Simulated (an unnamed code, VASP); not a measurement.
SiF7 in VASP and in the unnamed code

```
Si F
1.0
     7.82928    0.00000    0.00000
     0.00000    7.82928    0.00000
     0.00000    0.00000    7.82928
Si F
2 14
Direct
  0.50000 0.50000 0.50000
  0.00000 0.00000 0.00000
  0.38370 0.38370 0.61630
  0.38370 0.61630 0.38370
  0.61630 0.61630 0.61630
  0.61630 0.38370 0.38370
  0.50000 0.09033 0.00000
  0.50000 0.90967 0.00000
  0.00000 0.50000 0.90967
  0.00000 0.50000 0.09033
  0.90967 0.00000 0.50000
  0.09033 0.00000 0.50000
  0.88375 0.88375 0.11625
  0.11625 0.88375 0.88375
  0.88375 0.11625 0.88375
  0.11625 0.11625 0.11625
```

Alike in both runs: functional PBE; k mesh 4 × 4 × 4; occupations gaussian, width 0.02 eV; no spin polarisation.

The unnamed code relaxed the structure, and its values are those at the end. VASP's run is a single point on that final structure, the one shown.

```csv
,VASP,unnamed code
version,VASP 6.6.1,unnamed code
potentials or method,"VASP PAW PBE potentials, release 64 (Si, F)","scalar-relativistic, plane waves, PAW"
plane-wave cutoff (eV),520,420
valence electrons in the cell,106,106
```

```csv
,VASP,unnamed code,unnamed code less VASP
gap on the k mesh at the Fermi level (eV),3.51,3.57,+0.065
least direct gap on the mesh (eV),3.51,3.57,+0.065
pressure (GPa),0.3,0.0,-0.30
rms of the force components (eV/Å),0.162,0.000,-0.1615
```

One of these differences is far larger than is usual between the two programs; its cause wasn't traced.

Time and hardware:

|  | VASP | unnamed code |
| --- | --- | --- |
| wall time | not given | 75 s |
| run on | 1 core | 1 thread |
| processor | AMD EPYC 7R13 (Zen 3) | Arm Neoverse V2 |
| launch command | `mpirun -np 1 vasp_std > vasp.out` | `dft run input.yaml --threads 1 --pin off --max-ram 2560MiB --backend cpu --events-out ev --progress --plain --runs-dir out` |

Each run was timed once on a host shared with other jobs, which can slow it. The unnamed code's time covers its whole relaxation, of 2 steps. The unnamed code was a development build. These times show the scale of the cost.
